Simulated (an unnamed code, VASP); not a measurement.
One calculation of MoS2, two programs

POSCAR

```
MoS2
1.0
    3.1842713585      0.0000000000      0.0000000000
   -1.5921356792      2.7576598890      0.0000000000
    0.0000000000      0.0000000000     28.4188140530
Mo S
3 6
Direct
    0.6666666667      0.3333333333      0.0000000000
    0.3333333333      0.6666666667      0.7819924321
    0.3333333333      0.6666666667      0.2285639549
    0.3333333333      0.6666666667      0.0546374042
    0.6666666667      0.3333333333      0.8260779181
    0.6666666667      0.3333333333      0.2831796040
    0.3333333333      0.6666666667      0.9453625958
    0.6666666667      0.3333333333      0.7168203960
    0.6666666667      0.3333333333      0.1739220819
```

The input INCAR.step1:

```
SYSTEM = MoS2
PREC = Accurate ; ENCUT = 520
ISMEAR = 0 ; SIGMA = 0.05
LREAL = .False. ; LASPH = .True.
NELM = 100 ; NBANDS = 49
GGA = PE ; ALGO = Normal
EDIFF = 1E-4 ; LWAVE = .True.
LCHARG = .False.
```

File INCAR.step2:

```
SYSTEM = MoS2
PREC = Accurate ; ENCUT = 520
EDIFF = 1E-6 ; ISMEAR = 0
SIGMA = 0.05 ; LREAL = .False.
LASPH = .True. ; NELM = 100
ALGO = Normal ; ISIF = 2
LWAVE = .False. ; LCHARG = .True.
METAGGA = R2SCAN ; LMIXTAU = .True.
LELF = .True. ; LVHAR = .True.
NBANDS = 49 ; ISTART = 1
```

Contents of KPOINTS:

```
Automatic mesh
0
Gamma
  12 12 1
  0 0 0
```

Input for the unnamed code:

```yaml
crystal:
  lattice:
    - [3.1842713585, 0.0, 0.0]
    - [-1.5921356792, 2.757659889, 0.0]
    - [0.0, 0.0, 28.418814053]
  atoms:
    - { symbol: Mo, position: [0.6666666667, 0.3333333333, 0.0] }
    - { symbol: Mo, position: [0.3333333333, 0.6666666667, 0.7819924321] }
    - { symbol: Mo, position: [0.3333333333, 0.6666666667, 0.2285639549] }
    - { symbol: S, position: [0.3333333333, 0.6666666667, 0.0546374042] }
    - { symbol: S, position: [0.6666666667, 0.3333333333, 0.8260779181] }
    - { symbol: S, position: [0.6666666667, 0.3333333333, 0.283179604] }
    - { symbol: S, position: [0.3333333333, 0.6666666667, 0.9453625958] }
    - { symbol: S, position: [0.6666666667, 0.3333333333, 0.716820396] }
    - { symbol: S, position: [0.6666666667, 0.3333333333, 0.1739220819] }
basis:
  ecutwfc: 500
kpoints:
  mp_grid: { grid: [12, 12, 1] }
hamiltonian:
  xc: r2scan
scf:
  occupations: { method: gaussian, width: 0.05 }
output:
  forces: true
  stress: true
  eigenvalues: true
```

Alike in both runs: task single point; functional r2SCAN; k mesh 12 × 12 × 1; occupations gaussian, width 0.05 eV; no spin polarisation.

|  | VASP | unnamed code |
| --- | --- | --- |
| version | VASP 6.6.1 | unnamed code |
| potentials or method | VASP PAW PBE potentials, release 64 (Mo_sv, S) | scalar-relativistic, plane waves, PAW |
| plane-wave cutoff (eV) | 520 | 500 |
| valence electrons in the cell | 78 | 78 |

The unnamed code gave:

* gap on the k mesh at the Fermi level (eV): none
* rms of the force components (eV/Å): 1.969

What did VASP give for the same quantities?

gap on the k mesh at the Fermi level (eV): none; rms of the force components (eV/Å): 1.973.

VASP's potentials were made for PBE, not for r2SCAN. Atom by atom the forces differ by 0.004 eV/Å (rms over components). A gap of «none» marks a metal or a gap that the smearing closes.

Time and hardware:

|  | unnamed code | VASP |
| --- | --- | --- |
| wall time | 25 s | not given |
| run on | 2 threads | 1 core |
| processor | virtual AMD Turin (Zen 5) | virtual AMD Turin |
| launch command | `dft run input.yaml --threads 2 --pin off --max-ram 5120MiB --backend cpu --events-out ev --progress --plain --runs-dir out` | `mpirun -np 1 vasp_std > vasp.out` |

Each time is that of a single run on a shared host, so it is rough. A time includes anything else that the run computed. The unnamed code was a development build.
